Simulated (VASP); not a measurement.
**WSO: single point with PBE**

The system is WSO.

```xyz
6
Lattice="3.5917 0.0000 0.0000 0.0000 3.5917 0.0000 0.0000 0.0000 6.2563" Properties=species:S:1:pos:R:3 pbc="T T T"
W     0.0000    1.7959    1.2513
W     1.7959    0.0000    5.0050
O     0.0000    0.0000    0.0000
O     1.7959    1.7959    0.0000
S     0.0000    1.7959    3.9915
S     1.7959    0.0000    2.2648
```

| Item | Value |
| --- | --- |
| Program | VASP 6.6.1 |
| Task | single point |
| Functional | PBE |
| Potentials or basis | VASP PAW PBE potentials, release 64 (W_sv, O, S) |
| Cutoff | 520 eV |
| k mesh | 7 × 7 × 4 |
| Occupations | fermi-dirac, width 0.1 eV |
| Spin | non-collinear spin, zero start, spin-orbit coupling |
| Starting moments | [[0.0, 0.0, 0.0], [0.0, 0.0, 0.0], [0.0, 0.0, 0.0], [0.0, 0.0, 0.0], [0.0, 0.0, 0.0], [0.0, 0.0, 0.0]] μB |
| Dipole correction | no |
| k mesh for the DOS | 11 × 11 × 6 |
| Occupations for the DOS | tetrahedron |
| Further INCAR settings | ALGO = Normal; EDIFF = 1e-06 |

```yaml
Net_moment: 0.00 μB per cell
Valence_electrons_inside_the_program's_atomic_spheres: W 11.62; O 4.99; S 3.64
```

Moments on the atoms (μB; x, y, z):
```
W   0.00 0.00 0.00
W   0.00 0.00 0.00
O   0.00 0.00 0.00
O   0.00 0.00 0.00
S   0.00 0.00 0.00
S   0.00 0.00 0.00
```

Run time: 10 min on 2 MPI ranks on AMD EPYC 7R43 64-Core Processor (Zen 3), with other jobs on the host, peak memory 0.66 GiB a rank.
